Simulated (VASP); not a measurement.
# MnO (P1) in VASP: single point with PBE+U

Aim: the single point of MnO with PBE+U.

Program: VASP 6.6.1. These are calculated values, not measurements. Logs are shortened: lines on timing, memory, paths and dates and some standing lists are left out, and cuts for length are marked.

## 1. The cell of the first run

The typed cell holds 4 atoms: a = 5.444 Å, b = 5.444 Å, c = 5.444 Å, α = 33.56°, β = 33.56°, γ = 33.56°.

## 2. Single point, PBE+U, collinear spin, antiferromagnetic start

INCAR

```
PREC     = Accurate       # precision mode
ENCUT    = 600            # plane-wave cutoff, eV
EDIFF    = 1E-6           # SCF threshold, eV
ISMEAR   = -1             # smearing method
SIGMA    = 0.05           # smearing width, eV
LREAL    = False          # projectors in reciprocal space
LASPH    = True           # aspherical terms in the spheres
NELM     = 200            # most SCF steps
ALGO     = Normal         # electronic algorithm
ISIF     = 2              # what is computed and relaxed
LWAVE    = False          # write WAVECAR
LCHARG   = True           # write CHGCAR
ISPIN    = 2              # spin polarisation
MAGMOM   = 5 -5 0 0       # initial moments
LORBIT   = 11             # projections on sites
LMAXMIX  = 4              # l up to which the mixer works
LDAU     = True           # DFT+U
LDAUTYPE = 2            
LDAUL    = 2 -1           # shell
LDAUU    = 6 0            # U, eV
LDAUJ    = 0 0          
LDAUPRINT= 1            
GGA      = PE             # functional
LELF     = True           # ELF
LVHAR    = True         
NBANDS   = 31             # bands
GGA_COMPAT= False
```

KPOINTS

```
regular mesh
0
Gamma
  2 2 2
```

POSCAR

```
MnO
1.0
    4.4450000000      2.2225000000      2.2225000000
    2.2225000000      4.4450000000      2.2225000000
    2.2225000000      2.2225000000      4.4450000000
Mn O
2 2
Direct
    0.0054724100      0.0053739300     -0.0053213800
    0.4950184600      0.5040259900      0.5028316400
    0.2520367600      0.2476976400      0.2512713300
    0.7512816200      0.7509744500      0.7459005900
```

Potentials or basis: VASP PAW PBE potentials, release 64 (Mn_pv, O).

Command:

```bash
$ cat potpaw_PBE.64/Mn_pv/POTCAR potpaw_PBE.64/O/POTCAR > POTCAR
$ mpirun -np 1 vasp_std > vasp.out
```

OUTCAR:

```text
PREC = Accurate
   ENCUT = 600
   EDIFF = 1E-6
   ISMEAR = -1
   LREAL = False
   LASPH = True
   NELM = 200
   ISIF = 2
   ISPIN = 2
   LORBIT = 11
   GGA = PE

 ion  position               nearest neighbor table
   1  0.005  0.005  0.995-   4 2.20   4 2.20   4 2.21   3 2.22   3 2.24   3 2.25   2 3.11   2 3.13
                             2 3.14   2 3.14   2 3.16   2 3.17
   2  0.495  0.504  0.503-   3 2.21   4 2.22   3 2.22   3 2.24   4 2.24   4 2.25   1 3.11   1 3.13
                             1 3.14   1 3.14   1 3.16   1 3.17
   3  0.252  0.248  0.251-   2 2.21   2 2.22   1 2.22   2 2.24   1 2.24   1 2.25
   4  0.751  0.751  0.746-   1 2.20   1 2.20   1 2.21   2 2.22   2 2.24   2 2.25

  LATTYP: Found a trigonal (rhomboedric) cell.
 ALAT       =     5.4439909533
 COS(alpha) =     0.8333333333

  Lattice vectors:

 A1 = (   4.4450000000,   2.2225000000,   2.2225000000)
 A2 = (   2.2225000000,   4.4450000000,   2.2225000000)
 A3 = (   2.2225000000,   2.2225000000,   4.4450000000)

Analysis of symmetry for initial positions (statically):
=====================================================================
 Subroutine PRICEL returns:
 Original cell was already a primitive cell.

 Routine SETGRP: Setting up the symmetry group for a
 trigonal (rhombohedral) supercell.

 Subroutine GETGRP returns: Found  1 space group operations
 (whereof  1 operations were pure point group operations)
 out of a pool of 12 trial point group operations.

The static configuration has the point symmetry C_1 .

Analysis of symmetry for dynamics (positions and initial velocities):
=====================================================================
 Subroutine PRICEL returns:
 Original cell was already a primitive cell.

 Routine SETGRP: Setting up the symmetry group for a
 trigonal (rhombohedral) supercell.

 Subroutine GETGRP returns: Found  1 space group operations
 (whereof  1 operations were pure point group operations)
 out of a pool of 12 trial point group operations.

The dynamic configuration has the point symmetry C_1 .

Analysis of structural, dynamic, and magnetic symmetry:
=====================================================================
 Subroutine PRICEL returns:
 Original cell was already a primitive cell.

 Routine SETGRP: Setting up the symmetry group for a
[... 199 lines left out ...]
  o =  0.9438  v =  0.0000  0.0000  0.0000  0.0000  0.0000 -0.7395  0.6718  0.0130 -0.0398 -0.0048      0.0000  0.0000  0.0000  0.0000  0.0000  0.0000  0.0000  0.0000  0.0000  0.0000
  o =  0.9838  v =  0.0000  0.0000  0.0000  0.0000  0.0000  0.0095 -0.0103  0.9747 -0.0057 -0.2229      0.0000  0.0000  0.0000  0.0000  0.0000  0.0000  0.0000  0.0000  0.0000  0.0000
  o =  0.9845  v =  0.0000  0.0000  0.0000  0.0000  0.0000 -0.0000  0.0022  0.2229 -0.0059  0.9748      0.0000  0.0000  0.0000  0.0000  0.0000  0.0000  0.0000  0.0000  0.0000  0.0000

 number of electron      38.0000001 magnetization      -0.0000067

 Free energy of the ion-electron system (eV)
  ---------------------------------------------------
  ext. energy  EPLUGINS =         0.00000000
  ---------------------------------------------------
  free energy    TOTEN  =       -29.55308135 eV

  energy without entropy =      -29.55308135  energy(sigma->0) =      -29.55308135

 E-fermi :   6.8749     XC(G=0): -11.7498

 val. band max:        5.8706908561   @ k =   0.5000   0.5000   0.5000
 cond. band min:       7.8684685731   @ k =   0.0000   0.0000   0.0000
 fundamental gap:      1.9977777170
 Fermi energy:         6.8749338966

 spin component 1

 k-point     1 :       0.0000    0.0000    0.0000
  band No.  band energies     occupation
      1     -42.8308      1.00000
      2     -42.7659      1.00000
      3     -42.7618      1.00000
      4     -37.9173      1.00000
      5     -37.8622      1.00000
      6     -37.8574      1.00000
[... 261 lines left out ...]
     30      22.2768      0.00000
     31      22.4090      0.00000
 Fermi energy:         6.8749338966

 spin component 2

 k-point     1 :       0.0000    0.0000    0.0000
  band No.  band energies     occupation
      1     -42.8858      1.00000
      2     -42.8275      1.00000
      3     -42.8229      1.00000
      4     -37.8645      1.00000
      5     -37.8016      1.00000
      6     -37.7971      1.00000
[... 261 lines left out ...]
     30      22.3078      0.00000
     31      22.3702      0.00000

------------------------ aborting loop because EDIFF is reached ----------------------------------------

  FORCE on cell =-STRESS in cart. coord.  units (eV):
  Direction    XX          YY          ZZ          XY          YZ          ZX
  --------------------------------------------------------------------------------------
  -------------------------------------------------------------------------------------
  Total        2.0642605      2.0776345      2.0559159     -1.0856721     -1.0863820     -1.0852991
  in kB       75.3164404     75.8044017     75.0119790    -39.6117424    -39.6376467    -39.5981326
  external PRESSURE =      75.3776070 kB  Pullay stress =       0.0000000 kB

 VOLUME and BASIS-vectors are now :
 -----------------------------------------------------------------------------
  energy-cutoff  :      600.00
  volume of cell :       43.91
      direct lattice vectors                 reciprocal lattice vectors
     4.445000000  2.222500000  2.222500000     0.337457818 -0.112485939 -0.112485939
     2.222500000  4.445000000  2.222500000    -0.112485939  0.337457818 -0.112485939
     2.222500000  2.222500000  4.445000000    -0.112485939 -0.112485939  0.337457818

 POSITION                                       TOTAL-FORCE (eV/Angst)
 -----------------------------------------------------------------------------------
      2.24694      2.24672      4.44545        -0.167992     -0.174842     -0.088717
      4.43810      4.45812      4.45546         0.117801      0.020255      0.020842
      2.22926      2.21962      2.22756        -0.037397      0.035734     -0.048539
      6.66625      6.66557      6.65429         0.087588      0.118852      0.116415
 -----------------------------------------------------------------------------------
    total drift:                                0.000190      0.000092      0.000085

  FREE ENERGIE OF THE ION-ELECTRON SYSTEM (eV)
  ---------------------------------------------------
  free  energy   TOTEN  =       -29.5530813511 eV

  energy  without entropy=      -29.5530813500  energy(sigma->0) =      -29.55308135

 total charge

# of ion       s       p       d       tot
------------------------------------------
    1        0.189   6.184   4.986  11.359
    2        0.188   6.181   4.982  11.351
    3        1.535   3.498   0.000   5.033
    4        1.535   3.504   0.000   5.039
--------------------------------------------------
tot          3.446  19.367   9.969  32.782

 magnetization (x)

# of ion       s       p       d       tot
------------------------------------------
    1        0.030   0.023   4.584   4.636
    2       -0.030  -0.023  -4.585  -4.637
    3        0.000  -0.003   0.000  -0.003
    4       -0.000   0.004   0.000   0.004
--------------------------------------------------
tot          0.000   0.001  -0.001   0.000
```

Wall time 94 s (1 thread of Intel Xeon 8481C, shared host); peak memory 0.4 GiB.

What came out:

| Property | Result |
| --- | --- |
| Free energy | -29.5531 eV |
| Pressure | 7.5 GPa |
| Largest force | 0.258 eV/Å |
| Band gap on the k mesh | 2.00 eV |
| Net moment | 0.00 μB per cell |
| Site moments | Mn +4.64, -4.64; O -0.00, +0.00 μB |
| Valence electrons inside the program's atomic spheres | Mn 11.36, 11.35; O 5.03, 5.04 |

Forces in eV/Å, atoms in the order of the input:
```
Mn  -0.168 -0.175 -0.089
Mn   0.118  0.020  0.021
O   -0.037  0.036 -0.049
O    0.088  0.119  0.116
```

Eigenvalues of the final occupation matrices:
| site | spin | trace | eigenvalues |
| --- | --- | --- | --- |
| site 1 d | 1 | 4.80 | 0.94 0.94 0.94 0.98 0.99 |
| site 1 d | 2 | 0.21 | 0.02 0.02 0.02 0.08 0.08 |
| site 2 d | 1 | 0.20 | 0.02 0.02 0.02 0.08 0.08 |
| site 2 d | 2 | 4.80 | 0.94 0.94 0.94 0.98 0.98 |

Caveat: the k points lie up to 1.17 Å⁻¹ apart, too coarse for converged energies, forces and pressures. The state reached can hang on the start; a lower one may exist.
